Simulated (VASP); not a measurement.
Input of a VASP 6.6.1 run:

File INCAR:

```
SYSTEM = Se
PREC = Accurate
ENCUT = 600
EDIFF = 1E-6
ISMEAR = -1
SIGMA = 0.08
LREAL = .False.
LASPH = .True.
NELM = 80
ALGO = Normal
ISIF = 4
LWAVE = .False.
LCHARG = .False.
GGA = PE
IBRION = 2
NSW = 50
EDIFFG = -0.005
```

KPOINTS

```
Automatic mesh
0
Gamma
  13 13 13
  0 0 0
```

File POSCAR:

```
Se
1.0
    1.8574748453     -1.0724136020      3.0360720771
    0.0000000000      2.1448272039      3.0360720771
   -1.8574748453     -1.0724136020      3.0360720771
Se
2
Direct
    0.2499989885      0.2499989885      0.2499989885
   -0.2499989885     -0.2499989885     -0.2499989885
```

Potentials or basis: VASP PAW PBE potentials, release 64 (Se).

Launch:

```bash
$ cat potpaw_PBE.64/Se/POTCAR > POTCAR
$ mpirun -np 1 vasp_std > vasp.out
```

(1) Predict the band gap on the k mesh.

Results:

(1) zero (bands 6 and 7 overlap by 4.75 eV).

Time and hardware: the PBE cell relaxation behind this (2 atoms in its input) needed 47 s of wall time on one MPI rank of AMD EPYC 9R45 (Zen 5). The host was shared, so the time is rough.
